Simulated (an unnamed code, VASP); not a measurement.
**Ga2GeSe2 in VASP and in the unnamed code**

```
Ga Ge Se
1.0
     3.93434    0.00000    0.00000
    -1.96717    3.40723    0.00000
     0.00000    0.00000   19.75767
Ga Ge Se
4 2 4
Direct
  0.66667 0.33333 0.64636
  0.33333 0.66667 0.35364
  0.00000 0.00000 0.06215
  0.00000 0.00000 0.93785
  0.33333 0.66667 0.47806
  0.66667 0.33333 0.52194
  0.00000 0.00000 0.29839
  0.00000 0.00000 0.70161
  0.66667 0.33333 0.88230
  0.33333 0.66667 0.11770
```

Alike in both runs: functional PBE; k mesh 4 × 4 × 1; occupations gaussian, width 0.15 eV; no spin polarisation.

The unnamed code relaxed the structure, and its values are those at the end. VASP's run is a single point on that final structure, the one shown.

|  | VASP | unnamed code |
| --- | --- | --- |
| version | VASP 6.6.1 | unnamed code |
| potentials or method | VASP PAW PBE potentials, release 64 (Ga_d, Ge_d, Se) | scalar-relativistic, plane waves, PAW |
| plane-wave cutoff (eV) | 520 | 420 |
| valence electrons in the cell | 104 | 144 |

The unnamed code gave:

- gap on the k mesh at the Fermi level (eV): 0.19
- least direct gap on the mesh (eV): 0.19
- pressure (GPa): 0.1
- rms of the force components (eV/Å): 0.014

**Question.** Which values does VASP return?

**Answer.** gap on the k mesh at the Fermi level (eV): 0.18; least direct gap on the mesh (eV): 0.18; pressure (GPa): 0.2; rms of the force components (eV/Å): 0.023.

VASP's potentials hold 104 valence electrons a cell and the unnamed code's 144, so a difference there can come from the potentials and not from the codes.

The k mesh is coarse, so the values compare programs but aren't converged.

How long it took:

- unnamed code: 80 s of wall time on 1 thread of an AMD EPYC (Zen 3), started by `dft run input.yaml --threads 1 --pin off --max-ram 2560MiB --backend cpu --events-out ev --progress --plain --runs-dir out`.

Each run was timed once on a host shared with other jobs, which can slow it. The unnamed code's time covers its whole relaxation, of 4 steps. The unnamed code was a development build.
